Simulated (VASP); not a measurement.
# Ga (P6/mmm) in VASP: relaxation of cell and atoms with PBEsol

Aim: the relaxation of cell and atoms of Ga with PBEsol.

Program: VASP 6.6.1. These are calculated values, not measurements. Logs are shortened: lines on timing, memory, paths and dates and some standing lists are left out, and cuts for length are marked.

## (1) The cell of the first run

The structure is hexagonal, space group P6/mmm (No. 191). The conventional cell has a = 2.799 Å, b = 2.799 Å, c = 2.674 Å, α = 90.00°, β = 90.00°, γ = 120.00°. Ga (site symmetry 6/mmm) has 8 Ga at 2.67 to 2.80 Å within 3.5 Å.

This isn't the form of Ga at room conditions, which is orthorhombic.

## (2) Relaxation of cell and atoms, PBEsol

File INCAR:

```
SYSTEM = Ga
ALGO = Fast
EDIFF = 1E-7
EDIFFG = -0.01
ENCUT = 600
GGA = PS
IBRION = 2
ISIF = 3
ISMEAR = 0
LASPH = .True.
LCHARG = .False.
LREAL = .False.
LWAVE = .False.
NELM = 60
NSW = 100
PREC = Accurate
SIGMA = 0.1
```

File KPOINTS:

```
k-points
0
Gamma
  24 24 20
  0 0 0
```

File POSCAR:

```
Ga
1.0
    2.7985705343      0.0000000000      0.0000000000
   -1.3992852671      2.4236331770      0.0000000000
    0.0000000000      0.0000000000      2.6743824968
Ga
1
Direct
    0.0000000000      0.0000000000      0.0000000000
```

Potentials or basis: VASP PAW PBE potentials, release 64 (Ga_d).

Run with:

```bash
$ cat potpaw_PBE.64/Ga_d/POTCAR > POTCAR
$ mpirun -np 1 vasp_std > vasp.out
```

OUTCAR:

```text
SYSTEM = Ga
   EDIFF = 1E-7
   EDIFFG = -0.01
   ENCUT = 600
   GGA = PS
   IBRION = 2
   ISIF = 3
   ISMEAR = 0
   LASPH = .True.
   LREAL = .False.
   NELM = 60
   NSW = 100
   PREC = Accurate

 ion  position               nearest neighbor table
   1  0.000  0.000  0.000-

  LATTYP: Found a hexagonal cell.
 ALAT       =     2.7985705343
 C/A-ratio  =     0.9556244747

  Lattice vectors:

 A1 = (   2.7985705343,   0.0000000000,   0.0000000000)
 A2 = (  -1.3992852671,   2.4236331770,   0.0000000000)
 A3 = (   0.0000000000,   0.0000000000,   2.6743824968)

Analysis of symmetry for initial positions (statically):
=====================================================================
 Subroutine PRICEL returns:
 Original cell was already a primitive cell.

 Routine SETGRP: Setting up the symmetry group for a
 hexagonal supercell.

 Subroutine GETGRP returns: Found 24 space group operations
 (whereof 24 operations were pure point group operations)
 out of a pool of 24 trial point group operations.

The static configuration has the point symmetry D_6h.

Analysis of symmetry for dynamics (positions and initial velocities):
=====================================================================
 Subroutine PRICEL returns:
 Original cell was already a primitive cell.

 Routine SETGRP: Setting up the symmetry group for a
 hexagonal supercell.

 Subroutine GETGRP returns: Found 24 space group operations
 (whereof 24 operations were pure point group operations)
 out of a pool of 24 trial point group operations.

The dynamic configuration has the point symmetry D_6h.

 Subroutine INISYM returns: Found 24 space group operations
 (whereof 24 operations are pure point group operations),
 and found     1 'primitive' translations

----------------------------------------------------------------------------------------

                                     Primitive cell

  volume of cell :      18.1396

  direct lattice vectors                    reciprocal lattice vectors
     2.798570534  0.000000000  0.000000000     0.357325280  0.206301847  0.000000000
    -1.399285267  2.423633177  0.000000000     0.000000000  0.412603693  0.000000000
     0.000000000  0.000000000  2.674382497     0.000000000  0.000000000  0.373918092

  length of vectors
     2.798570534  2.798570534  2.674382497     0.412603693  0.412603693  0.373918092

  position of ions in fractional coordinates (direct lattice)
     0.000000000  0.000000000  0.000000000
[... 90 lines left out ...]
   EFERMI =   0.00;   METHOD = LEGACY
   ISMEAR =     0;   SIGMA  =   0.10  broadening in eV -4-tet -1-fermi 0-gaus
   EFERMI_NEDOS =   21; number of points for ismear=-14 and -15
   IALGO  =     68    algorithm
   IMIX   =      4    mixing-type and parameters
     AMIX     =   0.40;   BMIX     =  1.00
     AMIX_MAG =   1.60;   BMIX_MAG =  1.00
  volume/ion in A,a.u.               =      18.14       122.41
  Fermi-wavevector in a.u.,A,eV,Ry     =   1.465032  2.768509 29.202433  2.146318
  Thomas-Fermi vector in A             =   2.580937
   LORBIT       =      0    0 simple, 1 ext, 2 COOP (PROOUT), +10 PAW based schemes
   GGA     = PS    functional components
   LHFCALC =     F    Hartree Fock is set to
   AEXX    =    0.0000 exact exchange contribution
   IVDW    =     0    specifies the selected vdW correction
   LEPSILON=     F    determine dielectric tensor
   LRPA    =     F    only Hartree local field effects (RPA)
 conjugate gradient relaxation of ions
 non-spin polarized calculation
 RMM-DIIS sequential band-by-band and
 Gauss-broadening in eV      SIGMA  =   0.10
  energy-cutoff  :      600.00
  volume of cell :       18.14
 maximum number of plane-waves:       623
 NGX is ok and might be reduce to    24

--------------------------------------- Ionic step        1  -------------------------------------------

 number of electron      13.0000002 magnetization

 Free energy of the ion-electron system (eV)
  ---------------------------------------------------
  ext. energy  EPLUGINS =         0.00000000
  ---------------------------------------------------
  free energy    TOTEN  =        -3.31010666 eV

  energy without entropy =       -3.30748276  energy(sigma->0) =       -3.30879471

------------------------ aborting loop because EDIFF is reached ----------------------------------------

  FORCE on cell =-STRESS in cart. coord.  units (eV):
  Direction    XX          YY          ZZ          XY          YZ          ZX
  --------------------------------------------------------------------------------------
  -------------------------------------------------------------------------------------
  Total       -0.0045921     -0.0045921      0.0303268     -0.0000000     -0.0000000     -0.0000000
  in kB       -0.4055935     -0.4055935      2.6786183     -0.0000000     -0.0000000     -0.0000000
  external PRESSURE =       0.6224771 kB  Pullay stress =       0.0000000 kB
[... 92 lines left out ...]
--------------------------------------- Ionic step        4  -------------------------------------------

 number of electron      13.0000002 magnetization

 Free energy of the ion-electron system (eV)
  ---------------------------------------------------
  ext. energy  EPLUGINS =         0.00000000
  ---------------------------------------------------
  free energy    TOTEN  =        -3.31015383 eV

  energy without entropy =       -3.30762545  energy(sigma->0) =       -3.30888964

 E-fermi :   5.5976     XC(G=0): -11.3087

 val. band max:        5.5975380486   @ k =   0.4583   0.0000   0.5000
 cond. band min:       5.6055126876   @ k =   0.4167   0.0000   0.3500
 fundamental gap:      0.0079746390
 Fermi energy:         5.5976092263

 k-point     1 :       0.0000    0.0000    0.0000
  band No.  band energies     occupation
      1      -9.5596      2.00000
      2      -9.2785      2.00000
      3      -9.2785      2.00000
      4      -8.9812      2.00000
      5      -8.9812      2.00000
      6      -5.7085      2.00000
      7      14.3703      0.00000
      8      17.6995      0.00000
      9      17.7955      0.00000
     10      17.7955      0.00000
[... 287 lines left out ...]
 k-point    24 :       0.4583    0.0417    0.0000
  band No.  band energies     occupation
      1      -9.5062      2.00000
      2      -9.3184      2.00000
      3      -9.1350      2.00000
      4      -9.0176      2.00000
      5      -8.9562      2.00000
      6       0.3379      2.00000
      7       1.7551      2.00000
      8      12.0444      0.00000
      9      16.8718      0.00000
     10      19.3667      0.00000

 [... further k-points ...]
[... 5 lines left out ...]
  --------------------------------------------------------------------------------------
  -------------------------------------------------------------------------------------
  Total       -0.0059960     -0.0059960     -0.0072755     -0.0000000      0.0000000     -0.0000000
  in kB       -0.5293272     -0.5293272     -0.6422771     -0.0000000      0.0000000     -0.0000000
  external PRESSURE =      -0.5669771 kB  Pullay stress =       0.0000000 kB
[... 16 lines left out ...]
  FREE ENERGIE OF THE ION-ELECTRON SYSTEM (eV)
  ---------------------------------------------------
  free  energy   TOTEN  =        -3.3101538336 eV

  energy  without entropy=       -3.3076254473  energy(sigma->0) =       -3.30888964

 reached required accuracy - stopping structural energy minimisation
```

It took 5.4 min on 1 thread of Oxide Virtual Turin-like, shared host; peak memory 0.25 GiB.

What came out:

| Quantity | Value |
| --- | --- |
| Free energy | -3.3102 eV |
| Relaxed volume | 18.15 Å³/atom |
| Relaxed cell | a = 2.795 Å, b = 2.795 Å, c = 2.682 Å, α = 90.00°, β = 90.00°, γ = 120.00° |
| Space group after relaxing (to 0.1 Å) | P6/mmm (No. 191) |
| Energy gained by relaxing | 0.0 meV/atom |
| Ionic steps | 4 |
| Pressure after relaxing | -0.1 GPa |
| Band gap on the k mesh | zero (an odd number of electrons rules out a gap without spin polarisation) |

Final structure:
```
CELL_PARAMETERS angstrom
2.79514 0.00000 0.00000
-1.39757 2.42066 0.00000
0.00000 0.00000 2.68234
ATOMIC_POSITIONS crystal
Ga 0.00000 0.00000 0.00000
```

Levels at points of the mesh, in eV from the Fermi level:
```tsv
k point	band 5	band 6	band 7	band 8	band 9	band 10
(0.00, 0.00, 0.00)	-14.58	-11.31	8.77	12.10	12.20	12.20
(0.50, 0.00, 0.00)	-14.55	-5.03	-4.16	7.01	10.64	13.80
(0.00, 0.00, 0.50)	-14.73	-6.76	-4.68	15.87	15.87	19.26
(0.50, 0.00, 0.50)	-14.45	-0.69	-0.15	0.21	4.62	10.50
```

Caveat: the PAW data sets were made with another functional, which shifts forces and pressure a little.
